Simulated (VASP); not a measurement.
# MgO in VASP: further runs

The runs below take MgO through single point, with LDA.

All numbers are computed with VASP 6.6.1; they aren't measurements. Logs are shortened: lines on timing, memory, paths and dates and some standing lists are left out, and cuts for length are marked.

## Step 1: The cell of the first run

The cell holds a slab with vacuum, 2 atoms: a = 3.250 Å, b = 3.250 Å, c = 28.000 Å, α = 90.00°, β = 90.00°, γ = 120.00°.

## Step 2: Single point, LDA

The input, INCAR:

```
SYSTEM = MgO
PREC     = Accurate       ! precision mode
ENCUT    = 520            ! plane-wave cutoff, eV
EDIFF    = 1E-6           ! SCF threshold, eV
ISMEAR   = 0              ! smearing method
SIGMA    = 0.02           ! smearing width, eV
LREAL    = .FALSE.        ! projectors in reciprocal space
LASPH    = .TRUE.         ! aspherical terms in the spheres
NELM     = 120            ! most SCF steps
ALGO     = Normal         ! electronic algorithm
ISIF     = 2              ! what is computed and relaxed
LWAVE    = .FALSE.        ! write WAVECAR
LCHARG   = .TRUE.         ! write CHGCAR
LDIPOL   = .TRUE.       
IDIPOL   = 3            
DIPOL    = 0.5 0.5 0.500
GGA      = CA             ! functional
LELF     = .TRUE.         ! ELF
LVHAR    = .TRUE.       
LVACPOTAV= .TRUE.       
NBANDS   = 11             ! bands
GGA_COMPAT= .FALSE.      
NELMDL   = -8
```

The input, KPOINTS:

```
regular mesh
0
G
  9 9 1
  0 0 0
```

The input, POSCAR:

```
MgO
1.0
    3.2500000000      0.0000000000      0.0000000000
   -1.6250000000      2.8145825623      0.0000000000
    0.0000000000      0.0000000000     28.0000000000
Mg O
1 1
Direct
    0.3333333333      0.6666666667      0.5178571429
    0.6666666667      0.3333333333      0.4821428571
```

Potentials or basis: VASP PAW LDA potentials, release 64 (Mg, O).

The run is started by

```console
$ cat potpaw_LDA.64/Mg/POTCAR potpaw_LDA.64/O/POTCAR > POTCAR
$ mpirun -np 1 vasp_std > vasp.out
```

OUTCAR:

```text
SYSTEM = MgO
   PREC = Accurate
   ENCUT = 520
   EDIFF = 1E-6
   ISMEAR = 0
   LREAL = .FALSE.
   LASPH = .TRUE.
   NELM = 120
   ISIF = 2
   GGA = CA
   NELMDL = -8

 ion  position               nearest neighbor table
   1  0.333  0.667  0.518-   2 2.13   2 2.13   2 2.13
   2  0.667  0.333  0.482-   1 2.13   1 2.13   1 2.13

  LATTYP: Found a hexagonal cell.
 ALAT       =     3.2500000000
 C/A-ratio  =     8.6153846154

  Lattice vectors:

 A1 = (   3.2500000000,   0.0000000000,   0.0000000000)
 A2 = (  -1.6250000000,   2.8145825623,   0.0000000000)
 A3 = (   0.0000000000,   0.0000000000,  28.0000000000)

Analysis of symmetry for initial positions (statically):
=====================================================================
 Subroutine PRICEL returns:
 Original cell was already a primitive cell.

 Routine SETGRP: Setting up the symmetry group for a
 hexagonal supercell.

 Subroutine GETGRP returns: Found  6 space group operations
 (whereof  6 operations were pure point group operations)
 out of a pool of 24 trial point group operations.

The static configuration has the point symmetry C_3v.

Analysis of symmetry for dynamics (positions and initial velocities):
=====================================================================
 Subroutine PRICEL returns:
 Original cell was already a primitive cell.

 Routine SETGRP: Setting up the symmetry group for a
 hexagonal supercell.

 Subroutine GETGRP returns: Found  6 space group operations
 (whereof  6 operations were pure point group operations)
 out of a pool of 24 trial point group operations.

The dynamic configuration has the point symmetry C_3v.

 Subroutine INISYM returns: Found  6 space group operations
 (whereof  6 operations are pure point group operations),
 and found     1 'primitive' translations

----------------------------------------------------------------------------------------

                                     Primitive cell

  volume of cell :     256.1270

  direct lattice vectors                    reciprocal lattice vectors
     3.250000000  0.000000000  0.000000000     0.307692308  0.177646237  0.000000000
    -1.625000000  2.814582562  0.000000000     0.000000000  0.355292473  0.000000000
     0.000000000  0.000000000 28.000000000     0.000000000  0.000000000  0.035714286

  length of vectors
     3.250000000  3.250000000 28.000000000     0.355292473  0.355292473  0.035714286

  position of ions in fractional coordinates (direct lattice)
     0.333333333  0.666666667  0.517857143
     0.666666667  0.333333333  0.482142857

  ion indices of the primitive-cell ions
   primitive index   ion index
                 1           1
                 2           2

----------------------------------------------------------------------------------------

 KPOINTS: regular mesh

Automatic generation of k-mesh.
 Grid dimensions read from file:
 generate k-points for:    9    9    1

 Generating k-lattice:

  Cartesian coordinates                     Fractional coordinates (reciprocal lattice)
     0.034188034  0.019738471  0.000000000     0.111111111 -0.000000000  0.000000000
     0.000000000  0.039476941  0.000000000     0.000000000  0.111111111  0.000000000
     0.000000000  0.000000000  0.035714286     0.000000000  0.000000000  1.000000000

  Length of vectors
     0.039476941  0.039476941  0.035714286

  Shift w.r.t. Gamma in fractional coordinates (k-lattice)
     0.000000000  0.000000000  0.000000000

 Subroutine IBZKPT returns following result:
 ===========================================

 Found     12 irreducible k-points:

 Following reciprocal coordinates:
            Coordinates               Weight
  0.000000  0.000000  0.000000      1.000000
  0.111111 -0.000000  0.000000      6.000000
  0.222222  0.000000  0.000000      6.000000
  0.333333  0.000000  0.000000      6.000000
  0.444444  0.000000  0.000000      6.000000
  0.111111  0.111111  0.000000      6.000000
  0.222222  0.111111  0.000000     12.000000
  0.333333  0.111111  0.000000     12.000000
  0.444444  0.111111  0.000000      6.000000
  0.222222  0.222222  0.000000      6.000000
  0.333333  0.222222  0.000000     12.000000
  0.333333  0.333333  0.000000      2.000000
   k-points           NKPTS =     12   k-points in BZ     NKDIM =     12   number of bands    NBANDS=     11
   number of dos      NEDOS =    301   number of ions     NIONS =      2
   total plane-waves  NPLWV = 120960
   dimension x,y,z NGX =    24 NGY =   24 NGZ =  210
   dimension x,y,z NGXF=    48 NGYF=   48 NGZF=  420
   ions per type =               1   1
   NGX,Y,Z   is equivalent  to a cutoff of  12.28, 12.28, 12.47 a.u.
   NGXF,Y,Z  is equivalent  to a cutoff of  24.55, 24.55, 24.94 a.u.
 SYSTEM =  MgO
   PREC   = accura    normal or accurate (medium, high low for compatibility)
   ISTART =      0    job   : 0-new  1-cont  2-samecut
   ICHARG =      2    charge: 1-file 2-atom 10-const
   ISPIN  =      1    spin polarized calculation?
   LNONCOLLINEAR =      F non collinear calculations
   LSORBIT =      F    spin-orbit coupling
   LASPH  =      T    aspherical Exc in radial PAW
   ENCUT  =  520.0 eV  38.22 Ry    6.18 a.u.   6.04  6.04 52.06*2*pi/ulx,y,z
   NELM   =    120;   NELMIN=  2; NELMDL= -8     # of ELM steps
   EDIFF  = 0.1E-05   stopping-criterion for ELM
   LREAL  =      F    real-space projection
   EDIFFG = 0.1E-04   stopping-criterion for IOM
   NSW    =      0    number of steps for IOM
   IBRION =     -1    ionic relax: 0-MD 1-quasi-New 2-CG
   NFREE  =      0    steps in history (QN), initial steepest desc. (CG)
   ISIF   =      2    stress and relaxation
   ISYM   =      2    0-nonsym 1-usesym 2-fastsym
   POTIM  = 0.5000    time-step for ionic-motion
   TEBEG  =    0.0;   TEEND  =   0.0 temperature during run
   PSTRESS=    0.0 pullay stress
   NELECT =       8.0000    total number of electrons
   NUPDOWN=      -1.0000    fix difference up-down
   EMIN   =  10.00;   EMAX   =-10.00  energy-range for DOS
   EFERMI =   0.00;   METHOD = LEGACY
   ISMEAR =     0;   SIGMA  =   0.02  broadening in eV -4-tet -1-fermi 0-gaus
   EFERMI_NEDOS =   21; number of points for ismear=-14 and -15
   IALGO  =     38    algorithm
   IMIX   =      4    mixing-type and parameters
     AMIX     =   0.40;   BMIX     =  1.00
     AMIX_MAG =   1.60;   BMIX_MAG =  1.00
  volume/ion in A,a.u.               =     128.06       864.22
  Fermi-wavevector in a.u.,A,eV,Ry     =   0.515568  0.974283  3.616576  0.265811
  Thomas-Fermi vector in A             =   1.531077
   LORBIT       =      0    0 simple, 1 ext, 2 COOP (PROOUT), +10 PAW based schemes
   GGA     = CA    functional components
   LHFCALC =     F    Hartree Fock is set to
   AEXX    =    0.0000 exact exchange contribution
   IVDW    =     0    specifies the selected vdW correction
   LEPSILON=     F    determine dielectric tensor
   LRPA    =     F    only Hartree local field effects (RPA)
 non-spin polarized calculation
 Gauss-broadening in eV      SIGMA  =   0.02
  energy-cutoff  :      520.00
  volume of cell :      256.13
 maximum number of plane-waves:      6984
   NGX = 13   NGY = 13   NGZ =105

 number of electron       8.0000006 magnetization

 dipolmoment           0.000000      0.000000     -0.315493 electrons x Angstroem

 Free energy of the ion-electron system (eV)
  ---------------------------------------------------
  ext. energy  EPLUGINS =         0.00000000
  ---------------------------------------------------
  free energy    TOTEN  =        -9.49377213 eV

  energy without entropy =       -9.49364389  energy(sigma->0) =       -9.49370801

 E-fermi :  -5.0785     XC(G=0):  -1.5991

 val. band max:       -5.1021413667   @ k =   0.0000   0.0000   0.0000
 cond. band min:      -5.0600087081   @ k =   0.0000   0.0000   0.0000
 fundamental gap:      0.0421326586
 Fermi energy:        -5.0785360887

 k-point     1 :       0.0000    0.0000    0.0000
  band No.  band energies     occupation
      1     -20.4060      2.00000
      2      -8.0560      2.00000
      3      -5.1021      1.90492
      4      -5.1021      1.90491
      5      -5.0600      0.19017
      6      -2.5476      0.00000
      7      -1.9362      0.00000
      8      -0.9585      0.00000
      9       0.2993      0.00000
     10       1.6241      0.00000
     11       2.8910      0.00000

 k-point     2 :       0.1111   -0.0000    0.0000
  band No.  band energies     occupation
      1     -20.3609      2.00000
      2      -7.9081      2.00000
      3      -5.4627      2.00000
      4      -5.1509      2.00000
      5      -4.8742      0.00000
      6      -2.3098      0.00000
      7      -1.6981      0.00000
      8      -0.7125      0.00000
      9       0.5613      0.00000
     10       1.9112      0.00000
     11       3.1411      0.00000

 k-point     3 :       0.2222    0.0000    0.0000
  band No.  band energies     occupation
      1     -20.2442      2.00000
      2      -7.5289      2.00000
      3      -6.0733      2.00000
      4      -5.2710      2.00000
      5      -4.4999      0.00000
      6      -1.6223      0.00000
      7      -1.0004      0.00000
      8      -0.0094      0.00000
      9       1.2804      0.00000
     10       2.6373      0.00000
     11       3.6308      0.00000

 k-point     4 :       0.3333    0.0000    0.0000
  band No.  band energies     occupation
      1     -20.1066      2.00000
      2      -7.2605      2.00000
      3      -6.4070      2.00000
      4      -5.4023      2.00000
      5      -3.8496      0.00000
      6      -0.5035      0.00000
      7       0.1401      0.00000
      8       0.9331      0.00000
      9       1.2705      0.00000
     10       2.4827      0.00000
     11       3.8834      0.00000

 k-point     5 :       0.4444    0.0000    0.0000
  band No.  band energies     occupation
      1     -20.0139      2.00000
      2      -7.4006      2.00000
      3      -6.2280      2.00000
      4      -5.4851      2.00000
      5      -2.8022      0.00000
      6      -1.0481      0.00000
      7       1.0835      0.00000
      8       1.7590      0.00000
      9       2.6760      0.00000
     10       3.1039      0.00000
     11       3.7724      0.00000

 k-point     6 :       0.1111    0.1111    0.0000
  band No.  band energies     occupation
      1     -20.2799      2.00000
      2      -7.6415      2.00000
      3      -5.8867      2.00000
      4      -5.2678      2.00000
      5      -4.6210      0.00000
      6      -1.8489      0.00000
      7      -1.2312      0.00000
      8      -0.2395      0.00000
      9       1.0511      0.00000
     10       2.4327      0.00000
     11       3.6224      0.00000

 k-point     7 :       0.2222    0.1111    0.0000
  band No.  band energies     occupation
      1     -20.1524      2.00000
      2      -7.2784      2.00000
      3      -6.3145      2.00000
      4      -5.4666      2.00000
      5      -4.1119      0.00000
      6      -0.9457      0.00000
      7      -0.3106      0.00000
      8       0.6693      0.00000
      9       1.8843      0.00000
     10       2.5099      0.00000
     11       3.5149      0.00000

 k-point     8 :       0.3333    0.1111    0.0000
  band No.  band energies     occupation
      1     -20.0365      2.00000
      2      -7.2539      2.00000
      3      -6.2866      2.00000
      4      -5.6373      2.00000
      5      -3.2532      0.00000
      6       0.0213      0.00000
      7       0.4625      0.00000
      8       1.0835      0.00000
      9       2.0491      0.00000
     10       3.2241      0.00000
     11       3.8085      0.00000

 k-point     9 :       0.4444    0.1111    0.0000
  band No.  band energies     occupation
      1     -19.9898      2.00000
      2      -7.3436      2.00000
      3      -6.1588      2.00000
      4      -5.7012      2.00000
      5      -2.1724      0.00000
      6      -1.5135      0.00000
      7       2.0513      0.00000
      8       2.3015      0.00000
      9       2.8332      0.00000
     10       2.9618      0.00000
     11       3.4222      0.00000

 k-point    10 :       0.2222    0.2222    0.0000
  band No.  band energies     occupation
      1     -20.0458      2.00000
      2      -7.1340      2.00000
      3      -6.2658      2.00000
      4      -5.8400      2.00000
      5      -3.3926      0.00000
      6       0.1617      0.00000
      7       0.8110      0.00000
      8       1.3020      0.00000
      9       1.8631      0.00000
     10       2.1769      0.00000
     11       3.2218      0.00000

 k-point    11 :       0.3333    0.2222    0.0000
  band No.  band energies     occupation
      1     -19.9748      2.00000
      2      -7.0954      2.00000
      3      -6.1912      2.00000
      4      -6.0587      2.00000
      5      -2.2514      0.00000
      6      -0.4876      0.00000
      7       1.3421      0.00000
      8       1.8545      0.00000
      9       2.4793      0.00000
     10       3.4262      0.00000
     11       3.8301      0.00000

 k-point    12 :       0.3333    0.3333    0.0000
  band No.  band energies     occupation
      1     -19.9505      2.00000
      2      -6.7442      2.00000
      3      -6.6639      2.00000
      4      -6.0192      2.00000
      5      -1.0119      0.00000
      6      -0.9818      0.00000
      7       0.0720      0.00000
      8       3.3593      0.00000
      9       3.6572      0.00000
     10       3.7208      0.00000
     11       4.2423      0.00000

------------------------ aborting loop because EDIFF is reached ----------------------------------------

  FORCE on cell =-STRESS in cart. coord.  units (eV):
  Direction    XX          YY          ZZ          XY          YZ          ZX
  --------------------------------------------------------------------------------------
  -------------------------------------------------------------------------------------
  Total       -1.9885382     -1.9885382     -4.8362928      0.0000000      0.0000000      0.0000000
  in kB      -12.4391051    -12.4391051    -30.2529538      0.0000000      0.0000000      0.0000000
  external PRESSURE =     -18.3770547 kB  Pullay stress =       0.0000000 kB

 VOLUME and BASIS-vectors are now :
 -----------------------------------------------------------------------------
  energy-cutoff  :      520.00
  volume of cell :      256.13
      direct lattice vectors                 reciprocal lattice vectors
     3.250000000  0.000000000  0.000000000     0.307692308  0.177646237  0.000000000
    -1.625000000  2.814582562  0.000000000     0.000000000  0.355292473  0.000000000
     0.000000000  0.000000000 28.000000000     0.000000000  0.000000000  0.035714286

 POSITION                                       TOTAL-FORCE (eV/Angst)
 -----------------------------------------------------------------------------------
     -0.00000      1.87639     14.50000        -0.000000     -0.000000     -4.852066
      1.62500      0.93819     13.50000         0.000000      0.000000      4.852066
 -----------------------------------------------------------------------------------
    total drift:                               -0.000000      0.000000      0.000093

  FREE ENERGIE OF THE ION-ELECTRON SYSTEM (eV)
  ---------------------------------------------------
  free  energy   TOTEN  =        -9.4937721329 eV

  energy  without entropy=       -9.4936438909  energy(sigma->0) =       -9.49370801

 vacuum level on the upper side and lower side of the slab        -2.407         3.835
```

Wall time 41 s (1 thread of Intel Xeon Platinum 8559C (Emerald Rapids), shared host); peak memory 0.27 GiB.

Results:

```yaml
Free_energy: -9.4938 eV
Largest_force: 4.852 eV/Å
Band_gap_on_the_k_mesh: 0.04 eV, direct
```

Forces on the atoms (eV/Å):
```
Mg   0.000  0.000 -4.852
O    0.000  0.000  4.852
```

Levels at points of the mesh, in eV from the valence-band top:
```csv
k point,band 2,band 3,band 4,band 5,band 6,band 7
"(0.00, 0.00, 0.00)",-2.95,0.00,0.00,0.04,2.55,3.17
```

## Step 3: Single point, LDA

This run uses another cell than the first one, of 118.33 Å³/atom, 0.924 times its volume.

The input, INCAR:

```
PREC = Accurate
ENCUT = 520
EDIFF = 1E-6
ISMEAR = 0
SIGMA = 0.02
LREAL = False
LASPH = True
NELM = 120
ALGO = Normal
ISIF = 2
LWAVE = False
LCHARG = False
LDIPOL = True
IDIPOL = 3
DIPOL = 0.5 0.5 0.500
GGA = CA
NBANDS = 11
GGA_COMPAT = False
NELMDL = -8
```

The input, KPOINTS:

```
Automatic mesh
0
Gamma
  9 9 1
```

The input, POSCAR:

```
MgO
1.0
    3.1240000000      0.0000000000      0.0000000000
   -1.5620000000      2.7054633614      0.0000000000
    0.0000000000      0.0000000000     28.0000000000
Mg O
1 1
Direct
    0.3333333333      0.6666666667      0.5076607143
    0.6666666667      0.3333333333      0.4923392857
```

Potentials or basis: VASP PAW LDA potentials, release 64 (Mg, O).

The run is started by

```console
$ cat potpaw_LDA.64/Mg/POTCAR potpaw_LDA.64/O/POTCAR > POTCAR
$ mpirun -np 1 vasp_std > vasp.out
```

Run time: 52 s. Hardware: 1 thread of Intel Xeon Platinum 8175M at 2.50GHz (Skylake/Cascade Lake), shared host; peak memory 0.26 GiB.

Results (log left out):

```yaml
Free_energy: -11.5269 eV
Largest_force: 1.898 eV/Å
Band_gap_on_the_k_mesh: 2.18 eV, direct
```

Forces on the atoms (eV/Å):
```
Mg   0.000  0.000 -1.898
O    0.000  0.000  1.898
```

Levels at points of the mesh, in eV from the valence-band top:
```
           k point  band 2  band 3  band 4  band 5  band 6  band 7
(0.00, 0.00, 0.00)   -1.48    0.00    0.00    2.18    4.23    4.76
```

[end of part 1 of 2]
